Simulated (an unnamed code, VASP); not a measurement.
## Ge6Se5 in VASP and in the unnamed code

```
Ge Se
1.0
     3.85438    0.00000    0.00000
     0.00000   10.71149    0.00000
     0.00000    0.00000   26.88936
Ge Se
12 10
Direct
  0.75000 0.11927 0.27892
  0.75000 0.61927 0.32433
  0.25000 0.38073 0.35827
  0.25000 0.88073 0.40368
  0.75000 0.11927 0.43762
  0.75000 0.61927 0.48303
  0.25000 0.38073 0.51697
  0.25000 0.88073 0.56238
  0.75000 0.11927 0.59632
  0.75000 0.61927 0.64173
  0.25000 0.38073 0.67567
  0.25000 0.88073 0.72108
  0.75000 0.85578 0.34032
  0.25000 0.14422 0.34228
  0.25000 0.64422 0.41967
  0.75000 0.35578 0.42163
  0.75000 0.85578 0.49902
  0.25000 0.14422 0.50098
  0.25000 0.64422 0.57837
  0.75000 0.35578 0.58033
  0.75000 0.85578 0.65772
  0.25000 0.14422 0.65968
```

Alike in both runs: task single point; functional PBEsol; k mesh 9 × 4 × 1; occupations gaussian, width 0.05 eV; no spin polarisation.

```csv
,VASP,unnamed code
version,VASP 6.6.1,unnamed code
potentials or method,"VASP PAW PBE potentials, release 64 (Ge_d, Se)","scalar-relativistic, plane waves, PAW"
plane-wave cutoff (eV),410,420
valence electrons in the cell,228,328
```

|  | VASP | unnamed code | unnamed code less VASP |
| --- | --- | --- | --- |
| gap on the k mesh at the Fermi level (eV) | none | none | - |
| rms of the force components (eV/Å) | 0.279 | 0.278 | -0.0010 |

VASP's potentials were made for PBE, not for PBEsol. A gap of «none» marks a metal or a gap that the smearing closes. VASP's potentials hold 228 valence electrons a cell and the unnamed code's 328, so a difference there can come from the potentials and not from the codes.

Time and hardware:

|  | VASP | unnamed code |
| --- | --- | --- |
| wall time | not given | 144 s |
| run on | 4 cores (one MPI rank each) | 2 threads |
| processor | Intel Xeon Platinum 8259CL (Skylake/Cascade Lake) | Intel Xeon 6975P-C (Granite Rapids) |
| launch command | `mpirun -np 4 vasp_std > vasp.out` | `dft run input.yaml --threads 2 --pin off --max-ram 5120MiB --backend cpu --events-out ev --progress --plain --runs-dir out` |

Each time is that of a single run on a host shared with other jobs, which can slow it. A time includes anything else that the run computed. The unnamed code was a development build.
